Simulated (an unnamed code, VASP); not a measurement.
Two plane-wave programs on Zr2PdO6

Contents of INCAR:

```
  ALGO = Normal
  EDIFF = 1E-6
  EDIFFG = -0.01
  ENCUT = 600
  GGA = PE
  IBRION = 2
  ISIF = 3
  ISMEAR = 0
  LASPH = T
  LCHARG = F
  LREAL = F
  LWAVE = F
  NELM = 100
  NSW = 100
  PREC = Accurate
  SIGMA = 0.01
```

Contents of KPOINTS:

```
k-points
0
Gamma
  8 8 8
```

File POSCAR:

```
Zr2PdO6
1.0
    0.0000000000      3.6276343688      3.6276343688
    3.6276343688      0.0000000000      3.6276343688
    3.6276343688      3.6276343688      0.0000000000
Zr Pd O
2 1 6
Direct
    0.2500000000      0.2500000000      0.2500000000
    0.7500000000      0.7500000000      0.7500000000
    0.0000000000      0.0000000000      0.0000000000
    0.7395896259      0.2604103741      0.2604103741
    0.2604103741      0.7395896259      0.7395896259
    0.2604103741      0.7395896259      0.2604103741
    0.7395896259      0.2604103741      0.7395896259
    0.2604103741      0.2604103741      0.7395896259
    0.7395896259      0.7395896259      0.2604103741
```

Input for the unnamed code:

```yaml
crystal:
  lattice:
    - [0.0, 3.6276343688, 3.6276343688]
    - [3.6276343688, 0.0, 3.6276343688]
    - [3.6276343688, 3.6276343688, 0.0]
  atoms:
    - { symbol: Zr, position: [0.25, 0.25, 0.25] }
    - { symbol: Zr, position: [0.75, 0.75, 0.75] }
    - { symbol: Pd, position: [0.0, 0.0, 0.0] }
    - { symbol: O, position: [0.7395896259, 0.2604103741, 0.2604103741] }
    - { symbol: O, position: [0.2604103741, 0.7395896259, 0.7395896259] }
    - { symbol: O, position: [0.2604103741, 0.7395896259, 0.2604103741] }
    - { symbol: O, position: [0.7395896259, 0.2604103741, 0.7395896259] }
    - { symbol: O, position: [0.2604103741, 0.2604103741, 0.7395896259] }
    - { symbol: O, position: [0.7395896259, 0.7395896259, 0.2604103741] }
basis:
  ecutwfc: 420
kpoints:
  mp_grid: { grid: [8, 8, 8] }
hamiltonian:
  xc: pbe
scf:
  occupations: { method: gaussian, width: 0.01 }
output:
  forces: true
  stress: true
  eigenvalues: true
relax:
  adjacent_minimum: "off"
  f_tol: 0.01
  max_steps: 80
  cell: { stress_tol: 0.05 }
```

Alike in both runs: task relaxation of cell and atoms; functional PBE; k mesh 8 × 8 × 8; occupations gaussian, width 0.01 eV; no spin polarisation.

|  | VASP | unnamed code |
| --- | --- | --- |
| version | VASP 6.6.1 | unnamed code |
| potentials or method | VASP PAW PBE potentials, release 64 (Zr_sv, Pd, O) | scalar-relativistic, plane waves, PAW |
| plane-wave cutoff (eV) | 600 | 420 |
| valence electrons in the cell | 70 | 78 |

```csv
,VASP,unnamed code,unnamed code less VASP
"gap on the k mesh at the Fermi level, each at its own relaxed structure (eV)",0.18,0.18,-0.003
relaxed volume (Å³/atom),10.59,10.59,+0.008
relaxed length of the cell vector where the two differ most in proportion (Å),5.127,5.128,+0.0013
```

VASP's potentials hold 70 valence electrons a cell and the unnamed code's 78, so a difference there can come from the potentials and not from the codes.

Run times:

|  | unnamed code | VASP |
| --- | --- | --- |
| wall time | 34 s | not given |
| run on | 1 thread | 1 core |
| processor | Arm Neoverse V1 | AMD EPYC 9R45 (Zen 5) |
| launch command | `dft run input.yaml --threads 1 --pin off --max-ram 2048MiB --backend cpu --events-out ev --progress --plain --runs-dir out` | `mpirun -np 1 vasp_std > vasp.out` |

Each time is that of a single run on a shared host, so it is rough. The unnamed code's time covers its whole relaxation, of 4 steps. The unnamed code was a development build.
